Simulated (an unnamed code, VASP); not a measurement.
**Two plane-wave programs on La2AsN**

The input INCAR:

```
SYSTEM = La2AsN
  PREC = Accurate
  ENCUT = 600
  EDIFF = 1E-6
  ISMEAR = -1
  SIGMA = 0.02
  LREAL = .FALSE.
  LASPH = .TRUE.
  NELM = 200
  ALGO = Normal
  ISIF = 2
  LWAVE = .FALSE.
  LCHARG = .FALSE.
  GGA = PE
  NBANDS = 24
  GGA_COMPAT = .FALSE.
  LMAXMIX = 6
```

KPOINTS

```
regular mesh
0
G
  6 6 4
  0 0 0
```

File POSCAR:

```
La2AsN
1.0
    4.1150616216      0.0000000000      0.0000000000
    0.0000000000      4.1150616216      0.0000000000
    0.0000000000      0.0000000000      5.8424138220
N La As
1 2 1
Direct
    0.0000000000      0.0000000000      0.0000000000
    0.0000000000      0.0000000000      0.5000000000
    0.5000000000      0.5000000000      0.0000000000
    0.5000000000      0.5000000000      0.5000000000
```

Input for the unnamed code:

```yaml
crystal:
  lattice:
    - [4.1150616216, 0.0, 0.0]
    - [0.0, 4.1150616216, 0.0]
    - [0.0, 0.0, 5.842413822]
  atoms:
    - { symbol: "N", position: [0.0, 0.0, 0.0] }
    - { symbol: La, position: [0.0, 0.0, 0.5] }
    - { symbol: As, position: [0.5, 0.5, 0.5] }
    - { symbol: La, position: [0.5, 0.5, 0.0] }
kpoints:
  mp_grid: { grid: [6, 6, 4] }
hamiltonian:
  xc: pbe
scf:
  occupations: { method: fermi_dirac, width: 0.02 }
  n_extra_bands: 5
output:
  forces: true
  stress: true
  eigenvalues: true
```

Alike in both runs: task single point; functional PBE; k mesh 6 × 6 × 4; occupations fermi-dirac, width 0.02 eV; no spin polarisation.

|  | VASP | unnamed code |
| --- | --- | --- |
| version | VASP 6.6.1 | unnamed code |
| potentials or method | VASP PAW PBE potentials, release 64 (N, La, As) | plane waves, PAW |
| plane-wave cutoff (eV) | 600 | 420 |
| valence electrons in the cell | 32 | 42 |

The unnamed code gave:

| Quantity | Value |
| --- | --- |
| pressure (GPa) | 0.0 |

**Question.** Estimate VASP's values.

**Answer.** Pressure (GPa): -0.1.

With one functional, cell and mesh, what is left measures potentials, basis and numerics. VASP's potentials hold 32 valence electrons a cell and the unnamed code's 42, so a difference there can come from the potentials and not from the codes.

Neither program's run includes spin-orbit coupling.

Run times:

- unnamed code: 2.5 s of wall time on 2 threads of an Arm Neoverse V2, started by `dft run input.yaml --threads 2 --pin off --max-ram 2764MiB --backend cpu --events-out ev --progress --plain --runs-dir out`.

Each time is that of a single run on a host shared with other jobs, which can slow it. A time includes anything else that the run computed. The unnamed code was a development build. These times show the scale of the cost.
